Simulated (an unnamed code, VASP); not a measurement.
**WSe2 in VASP and in the unnamed code**

File INCAR:

```
PREC     = Accurate       # precision mode
ENCUT    = 400            # plane-wave cutoff, eV
EDIFF    = 1E-6           # SCF threshold, eV
ISMEAR   = 0              # smearing method
SIGMA    = 0.04           # smearing width, eV
LREAL    = False          # projectors in reciprocal space
LASPH    = True           # aspherical terms in the spheres
NELM     = 120            # most SCF steps
ALGO     = Normal         # electronic algorithm
ISIF     = 2              # what is computed and relaxed
LWAVE    = False          # write WAVECAR
LCHARG   = False          # write CHGCAR
LDIPOL   = True         
IDIPOL   = 3            
DIPOL    = 0.5 0.5 0.703
GGA      = PS             # functional
IVDW     = 13             # dispersion correction
NBANDS   = 49             # bands
GGA_COMPAT= False        
NELMDL   = -8
```

The input KPOINTS:

```
regular mesh
0
Gamma
  9 9 1
```

Contents of POSCAR:

```
WSe2
1.0
    0.0000000284      5.6290157818      0.0000000000
   -4.8748706796     -2.8145078663      0.0000000000
    0.0000000000      0.0000000000     31.5143153520
Se W
6 3
Direct
    0.8333333333      0.6666666667      0.6484103583
    0.5000000000      1.0000000000      0.6485000460
    0.1666666667      0.3333333333      0.6504774926
    0.8333333333      0.6666666667      0.7563801099
    0.5000000000      1.0000000000      0.7563520692
    0.1666666667      0.3333333333      0.7554703899
    0.1665490289      0.9962728877      0.7028415234
    0.8297238588      0.3334509711      0.7028415234
    0.5037271123      0.6702761412      0.7028415234
```

Input for the unnamed code:

```yaml
crystal:
  lattice:
    - [2.84e-08, 5.6290157818, 0.0]
    - [-4.8748706796, -2.8145078663, 0.0]
    - [0.0, 0.0, 31.514315352]
  atoms:
    - { symbol: Se, position: [0.8333333333, 0.6666666667, 0.6484103583] }
    - { symbol: Se, position: [0.5, 1.0, 0.648500046] }
    - { symbol: Se, position: [0.1666666667, 0.3333333333, 0.6504774926] }
    - { symbol: W, position: [0.1665490289, 0.9962728877, 0.7028415234] }
    - { symbol: W, position: [0.8297238588, 0.3334509711, 0.7028415234] }
    - { symbol: W, position: [0.5037271123, 0.6702761412, 0.7028415234] }
    - { symbol: Se, position: [0.8333333333, 0.6666666667, 0.7563801099] }
    - { symbol: Se, position: [0.5, 1.0, 0.7563520692] }
    - { symbol: Se, position: [0.1666666667, 0.3333333333, 0.7554703899] }
basis:
  ecutwfc: 420
kpoints:
  mp_grid: { grid: [9, 9, 1] }
hamiltonian:
  xc: pbesol
  dispersion: d4
  pseudopotentials: { kind: paw, paw: { folder: soft_1 } }
scf:
  occupations: { method: gaussian, width: 0.04 }
  n_extra_bands: 9
  max_iter: 160
output:
  forces: true
  eigenvalues: true
  write_density: true
  write_potential: true
  elf: true
  volumetric_format: npy
efield:
  axis: 3
  dipole_correction: true
```

Alike in both runs: task single point; functional PBEsol; dispersion D4; k mesh 9 × 9 × 1; occupations gaussian, width 0.04 eV; no spin polarisation.

|  | VASP | unnamed code |
| --- | --- | --- |
| version | VASP 6.6.1 | unnamed code |
| potentials or method | VASP PAW PBE potentials, release 64 (Se, W_sv), cutoff 400 eV | scalar-relativistic, plane waves, PAW |
| valence electrons in the cell | 78 | 138 |

```csv
,VASP,unnamed code,unnamed code less VASP
gap on the k mesh at the Fermi level (eV),1.63,1.63,-0.001
least direct gap on the mesh (eV),1.79,1.79,+0.004
rms of the force components (eV/Å),0.130,0.139,+0.0086
```

VASP's potentials were made for PBE, not for PBEsol, and the unnamed code warns of the same on its side. VASP's potentials hold 78 valence electrons a cell and the unnamed code's 138, so a difference there can come from the potentials and not from the codes. The unnamed code's warnings: xc potential rough in thin density.

Neither program's run includes spin-orbit coupling.

How long it took:

|  | VASP | unnamed code |
| --- | --- | --- |
| wall time | not given | 19 s |
| run on | 1 core | 8 threads |
| processor | AMD EPYC 7R43 (Zen 3) | Intel Xeon Platinum 8488C (Sapphire Rapids) |
| launch command | `mpirun -np 1 vasp_std > vasp.out` | `dft run input.yaml --threads 8 --pin off --max-ram 24576MiB --backend cpu --events-out ev --progress --plain --runs-dir out` |

Each run was timed once on a host shared with other jobs, which can slow it. A run may also have computed things that aren't shown. The unnamed code was a development build.
